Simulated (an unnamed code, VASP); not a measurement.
## One calculation of BaTiO3, two programs

```
CELL_PARAMETERS angstrom
3.99980 -0.04000 -0.04000
-0.04000 3.99980 -0.04000
-0.04018 -0.04018 4.01800
ATOMIC_POSITIONS crystal
Ba 0.00000 0.00000 0.00000
Ti 0.50000 0.50000 0.48200
O 0.50000 0.50000 0.01600
O 0.50000 0.00000 0.51500
O 0.00000 0.50000 0.51500
```

Change from the starting cell: equal xy, yz and zx shear strains of -2 %, crystal datasets.

Alike in both runs: task electric field gradients; functional PBEsol; k mesh 7 × 7 × 7; occupations fermi-dirac, width 0.08 eV; no spin polarisation.

|  | VASP | unnamed code |
| --- | --- | --- |
| version | VASP 6.6.1 | unnamed code |
| potentials or method | VASP PAW PBE potentials, release 64 (Ba_sv, Ti_sv, O), cutoff 520 eV | all-electron PAW with datasets made for the crystal, scalar-relativistic |

VASP gave:

* pressure (GPa): -1.7
* traceless stress, the component that is largest in VASP (GPa): 2.50
* rms of the force components (eV/Å): 0.116
* size of Vzz on the site where it differs most (V/Å²): 24.5

Problem. Which values does the unnamed code return?

Solution. Pressure (GPa): -3.5; traceless stress, the component that is largest in VASP (GPa): 2.43; rms of the force components (eV/Å): 0.125; size of Vzz on the site where it differs most (V/Å²): 22.8.

VASP's potentials were made for PBE, not for PBEsol. Atom by atom the forces differ by 0.019 eV/Å (rms over components). The unnamed code ran all-electron here, and VASP with PAW potentials. The unnamed code's warnings: printed levels off.

Neither program's run includes spin-orbit coupling.

Cost of the runs:

|  | VASP | unnamed code |
| --- | --- | --- |
| wall time | not given | 39 s |
| run on | 1 core | 2 threads |
| processor | Intel Xeon 6975P-C (Granite Rapids) | Intel Xeon 6975P-C (Granite Rapids) |
| launch command | `mpirun -np 1 vasp_std > vasp.out` | `dft run input.yaml --threads 2 --pin off --max-ram 8192MiB --backend cpu --events-out ev --progress --plain --runs-dir out` |

Each run was timed once on a host shared with other jobs, which can slow it. A time includes anything else that the run computed. The unnamed code was a development build.
